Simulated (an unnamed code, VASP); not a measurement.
# One calculation of LiTa3O4, two programs

INCAR

```
SYSTEM = LiTa3O4
PREC     = Accurate       ! precision mode
ENCUT    = 520            ! plane-wave cutoff, eV
EDIFF    = 1E-7           ! SCF threshold, eV
ISMEAR   = 0              ! smearing method
SIGMA    = 0.1            ! smearing width, eV
LREAL    = .False.        ! projectors in reciprocal space
LASPH    = .True.         ! aspherical terms in the spheres
NELM     = 80             ! most SCF steps
ALGO     = Normal         ! electronic algorithm
ISIF     = 2              ! what is computed and relaxed
LWAVE    = .False.        ! write WAVECAR
LCHARG   = .False.        ! write CHGCAR
GGA      = PE             ! functional
NBANDS   = 40             ! bands
```

Contents of KPOINTS:

```
Automatic mesh
0
Gamma
  10 10 4
  0 0 0
```

File POSCAR:

```
LiTa3O4
1.0
    2.8751621639      0.0028579492     -0.0054005187
   -0.0853199375      2.9222425616      0.0047131864
   -0.3782945896     -0.4999809551     10.8521738023
Li Ta O
1 3 4
Direct
    0.7950392501      0.9809309545      0.8597547464
    0.6342748861      0.0582844631      0.3840727246
    0.3435252218      0.4395752243      0.5978909321
    0.0871184225      0.5129526261      0.0863043830
    0.8575197893      0.9550500639      0.6835700198
    0.5952196005      0.0221037092      0.1435243223
    0.5648999013      0.4890164640      0.9487797872
    0.1224029287      0.5420864947      0.2961030147
```

Input for the unnamed code:

```yaml
crystal:
  lattice:
    - [2.8751621639, 0.0028579492, -0.0054005187]
    - [-0.0853199375, 2.9222425616, 0.0047131864]
    - [-0.3782945896, -0.4999809551, 10.8521738023]
  atoms:
    - { symbol: Li, position: [0.7950392501, 0.9809309545, 0.8597547464] }
    - { symbol: Ta, position: [0.6342748861, 0.0582844631, 0.3840727246] }
    - { symbol: Ta, position: [0.3435252218, 0.4395752243, 0.5978909321] }
    - { symbol: Ta, position: [0.0871184225, 0.5129526261, 0.086304383] }
    - { symbol: O, position: [0.8575197893, 0.9550500639, 0.6835700198] }
    - { symbol: O, position: [0.5952196005, 0.0221037092, 0.1435243223] }
    - { symbol: O, position: [0.5648999013, 0.489016464, 0.9487797872] }
    - { symbol: O, position: [0.1224029287, 0.5420864947, 0.2961030147] }
basis:
  ecutwfc: 420
kpoints:
  mp_grid: { grid: [10, 10, 4] }
  band_path:
    path:
      - [[0.0, 0.0, 0.0], [-0.5, 0.0, 0.0]]
      - [[0.0, 0.0, -0.5], [0.0, 0.0, 0.0], [0.0, -0.5, 0.0]]
      - [[0.5, -0.5, 0.5], [0.0, 0.0, 0.0], [0.0, -0.5, 0.5]]
      - [[0.5, -0.5, 0.0], [0.0, 0.0, 0.0], [-0.5, 0.0, 0.5]]
    npoints: 14
hamiltonian:
  xc: pbe
scf:
  occupations: { method: gaussian, width: 0.1 }
  n_extra_bands: 20
output:
  forces: true
  stress: true
  eigenvalues: true
  populations: true
  dos: { projected: true, de: 0.02, nscf_kmesh: { grid: [12, 12, 5] } }
  bader: true
  write_density: true
  write_potential: true
  elf: true
  volumetric_format: npy
```

Alike in both runs: task single point; functional PBE; k mesh 10 × 10 × 4; occupations gaussian, width 0.1 eV; no spin polarisation.

```csv
,VASP,unnamed code
version,VASP 6.6.1,unnamed code
potentials or method,"VASP PAW PBE potentials, release 64 (Li_sv, Ta_pv, O)","scalar-relativistic, plane waves, PAW"
plane-wave cutoff (eV),520,420
valence electrons in the cell,60,66
```

|  | VASP | unnamed code | unnamed code less VASP |
| --- | --- | --- | --- |
| gap on the k mesh at the Fermi level (eV) | none | none | - |
| rms of the force components (eV/Å) | 0.018 | 0.001 | -0.0169 |

Atom by atom the forces differ by 0.017 eV/Å (rms over components). A gap of «none» marks a metal or a gap that the smearing closes. VASP's potentials hold 60 valence electrons a cell and the unnamed code's 66, so a difference there can come from the potentials and not from the codes.

Spin-orbit coupling is off throughout. Noted on VASP's run: the cutoff is under 1.25 times that of the potentials, so the pressure is a little rough.

Run times:

|  | unnamed code | VASP |
| --- | --- | --- |
| wall time | 5.4 min | not given |
| run on | 1 thread | 1 core |
| processor | Intel Xeon at 2.7 GHz | AMD EPYC 9R45 (Zen 5) |
| launch command | `dft run input.yaml --threads 1 --pin off --max-ram 2560MiB --backend cpu --events-out ev --progress --plain --runs-dir out` | `mpirun -np 1 vasp_std > vasp.out` |

Each time is that of a single run on a shared host, so it is rough. A time includes anything else that the run computed. The unnamed code was a development build. These times show the scale of the cost.
